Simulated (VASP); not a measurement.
Input of a VASP 6.6.1 run:

INCAR

```
PREC = Accurate
ENCUT = 750
EDIFF = 1E-6
ISMEAR = 0
SIGMA = 0.15
LREAL = False
LASPH = True
NELM = 120
ALGO = Normal
ISIF = 2
LWAVE = False
LCHARG = False
GGA = PE
NBANDS = 31
GGA_COMPAT = False
```

KPOINTS

```
regular mesh
0
Gamma
  3 3 3
```

POSCAR

```
Li4ZrO3
1.0
    5.7375289931      0.0000000000      0.0000000000
   -2.8687644965      4.9688458630      0.0000000000
    0.0000000000      0.0000000000      4.1399696327
Li Zr O
4 1 3
Direct
    0.4036608094      0.0000000000      0.5000000000
    0.0000000000      0.4036608094      0.5000000000
    0.5963391906      0.5963391906      0.5000000000
    0.0000000000      0.0000000000      0.5000000000
    0.0000000000      0.0000000000      0.0000000000
    0.7183308514      0.0000000000      0.5000000000
    0.0000000000      0.7183308514      0.5000000000
    0.2816691486      0.2816691486      0.5000000000
```

Potentials or basis: VASP PAW PBE potentials, release 64 (Li_sv, Zr_sv, O).

Command:

```bash
$ cat potpaw_PBE.64/Li_sv/POTCAR potpaw_PBE.64/Zr_sv/POTCAR potpaw_PBE.64/O/POTCAR > POTCAR
$ mpirun -np 1 vasp_std > vasp.out
```

Q: What does it give for the largest force?

A: 0.062 eV/Å.

Q: Predict the band gap on the k mesh.

A: Zero (bands 21 and 22 overlap by 0.08 eV).

Forces in eV/Å, atoms in the order of the input:
```
Li  -0.026  0.000  0.000
Li   0.013 -0.022  0.000
Li   0.013  0.022  0.000
Li   0.000  0.000  0.000
Zr   0.000  0.000  0.000
O   -0.062  0.000  0.000
O    0.031 -0.053  0.000
O    0.031  0.053  0.000
```

Caveat: the k points lie up to 0.51 Å⁻¹ apart.

Time and hardware: the PBE single point behind this (8 atoms in its input) took 60 s of wall time on one MPI rank of Intel Xeon (Emerald Rapids). The host was shared with other jobs, which can slow a run.
